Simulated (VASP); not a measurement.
Here is a VASP 6.6.1 calculation.

File INCAR:

```
PREC     = Accurate       # precision mode
ENCUT    = 600            # plane-wave cutoff, eV
EDIFF    = 1E-7           # SCF threshold, eV
ISMEAR   = 0              # smearing method
SIGMA    = 0.02           # smearing width, eV
LREAL    = False          # projectors in reciprocal space
LASPH    = True           # aspherical terms in the spheres
NELM     = 120            # most SCF steps
ALGO     = Normal         # electronic algorithm
ISIF     = 3              # what is computed and relaxed
LWAVE    = False          # write WAVECAR
LCHARG   = False          # write CHGCAR
GGA      = PS             # functional
IBRION   = 2              # ionic algorithm
NSW      = 100            # ionic steps
EDIFFG   = -0.005         # ionic threshold
GGA_COMPAT= False        
NELMIN   = 4
```

Contents of KPOINTS:

```
Automatic mesh
0
Gamma
  10 10 10
```

POSCAR

```
MgO
1.0
    0.0000000000      2.1085000000      2.1085000000
    2.1085000000      0.0000000000      2.1085000000
    2.1085000000      2.1085000000      0.0000000000
Mg O
1 1
Direct
    0.0000000000      0.0000000000      0.0000000000
    0.5000000000      0.5000000000      0.5000000000
```

Potentials or basis: VASP PAW PBE potentials, release 64 (Mg, O).

Command:

```console
$ cat potpaw_PBE.64/Mg/POTCAR potpaw_PBE.64/O/POTCAR > POTCAR
$ mpirun -np 1 vasp_std > vasp.out
```

Problem. What does it give for the relaxed cell?

Solution. a = 2.975 Å, b = 2.975 Å, c = 2.975 Å, α = 60.00°, β = 60.00°, γ = 60.00°.

Problem. What does it give for the band gap on the k mesh?

Solution. 4.67 eV.

Final structure:
```yaml
crystal:
  lattice:
    - [0.00000, 2.10390, 2.10390]
    - [2.10390, 0.00000, 2.10390]
    - [2.10390, 2.10390, 0.00000]
  atoms:
    - { symbol: Mg, position: [0.00000, 0.00000, 0.00000] }
    - { symbol: O, position: [0.50000, 0.50000, 0.50000] }
```

The PBEsol cell relaxation behind this (2 atoms in its input) took 12 s of wall time on one MPI rank of Intel Xeon (Emerald Rapids). The host was shared, so the time is rough.
